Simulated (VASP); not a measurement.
Here is a VASP 6.6.1 calculation.

File INCAR:

```
PREC = Accurate ; ENCUT = 520
EDIFF = 1E-7 ; ISMEAR = 0
SIGMA = 0.02 ; LREAL = Auto
LASPH = True ; NELM = 100
ALGO = Normal ; ISIF = 2
LWAVE = False ; LCHARG = False
GGA = CA ; NBANDS = 91
```

Contents of KPOINTS:

```
Automatic mesh
0
Gamma
  2 2 2
  0.5 0.5 0.5
```

The input POSCAR:

```
Si32Ni
1.0
   -5.4019422872     -5.4019422872      5.4019422872
    5.4019422872     -5.4019422872     -5.4019422872
    5.4019422872      5.4019422872      5.4019422872
Si Ni
32 1
Direct
    0.2503418082      0.7500553106      0.7500434630
    0.0000261017      0.7490540041     -0.0000028693
    0.4997410851      0.4997284970      0.7496612856
    0.2516995606      0.5020652491     -0.0000085155
    0.0000024991      0.5020624723      0.2516754026
    0.7500697498      0.7500580874      0.2503271838
    0.4968490697      0.7464363345      0.4968257448
    0.0000001851     -0.0036174026      0.7479641183
    0.7483114934      0.2503749444      0.7483013118
    0.5031680006      0.2496015189     -0.0000041652
    0.2520310154      0.2484137980      0.2520265726
    0.0000191598      0.2496056841      0.5031666122
    0.7496769282      0.4997224806      0.4997172048
    0.7479715231     -0.0036211975     -0.0000026842
    0.5002884808      0.0000023140      0.2499376943
    0.2499495419     -0.0000025917      0.5002717275
    0.2499747180      0.7510178348      0.5008585535
    0.0000119401      0.7479294086      0.7495909406
    0.4995182948      0.4995357885      0.4995004309
    0.2509274309      0.5010662566      0.7500306898
    0.0000054610      0.4979040606     -0.0000134211
    0.7496219479      0.7479262616     -0.0000037024
    0.5008861362      0.7510264428      0.2499561136
    0.0000068494      0.0000262868      0.5004868353
    0.7491071331      0.2501507658      0.4991220485
    0.4991310267      0.2501531724      0.7490888989
    0.2572016557      0.2544569947     -0.0000045354
   -0.0000015735      0.2544565319      0.2571913816
    0.7500401309      0.5010588518      0.2508996631
    0.7428012531     -0.0027377190      0.7428001424
    0.5004886865      0.0000247133     -0.0000095336
    0.2504173366     -0.0016645865      0.2504021569
    0.0000060164      0.1539757287     -0.0000104592
```

Potentials or basis: VASP PAW LDA potentials, release 64 (Si, Ni).

Run with:

```bash
$ cat potpaw_LDA.64/Si/POTCAR potpaw_LDA.64/Ni/POTCAR > POTCAR
$ mpirun -np 1 vasp_std > vasp.out
```

Problem. Predict the largest force.

Solution. 0.075 eV/Å.

Problem. Predict the pressure.

Solution. 0.7 GPa.

Forces on the atoms (eV/Å):
```
Si   0.002  0.000  0.002
Si  -0.003  0.004  0.003
Si  -0.002 -0.002  0.000
Si  -0.001  0.002  0.001
Si  -0.002  0.001  0.001
Si   0.001 -0.002  0.002
Si  -0.002  0.003 -0.001
Si  -0.005 -0.001  0.000
Si  -0.001  0.001  0.002
Si  -0.002 -0.001  0.002
Si   0.000 -0.001  0.005
Si   0.001  0.003  0.002
Si   0.002  0.002  0.000
Si   0.000  0.005  0.000
Si  -0.002  0.000 -0.002
Si   0.001  0.002 -0.002
Si  -0.002  0.001  0.001
Si   0.002  0.001  0.001
Si  -0.002  0.002  0.001
Si  -0.001  0.003  0.001
Si  -0.002  0.002  0.002
Si  -0.001 -0.002  0.001
Si  -0.001  0.003  0.001
Si  -0.001  0.001  0.002
Si  -0.001  0.001  0.003
Si  -0.001  0.001  0.003
Si  -0.012 -0.011  0.012
Si   0.011  0.011  0.012
Si  -0.003  0.001  0.001
Si  -0.012  0.011 -0.011
Si  -0.002  0.000  0.002
Si  -0.001  0.001 -0.002
Ni   0.044 -0.043 -0.044
```

Spin polarisation is off, so any magnetic state and its effect on volume and gap are missing.

The LDA single point behind this (33 atoms in its input) took 19 min of wall time on one MPI rank of virtual AMD Turin. The host was shared, so the time is rough.
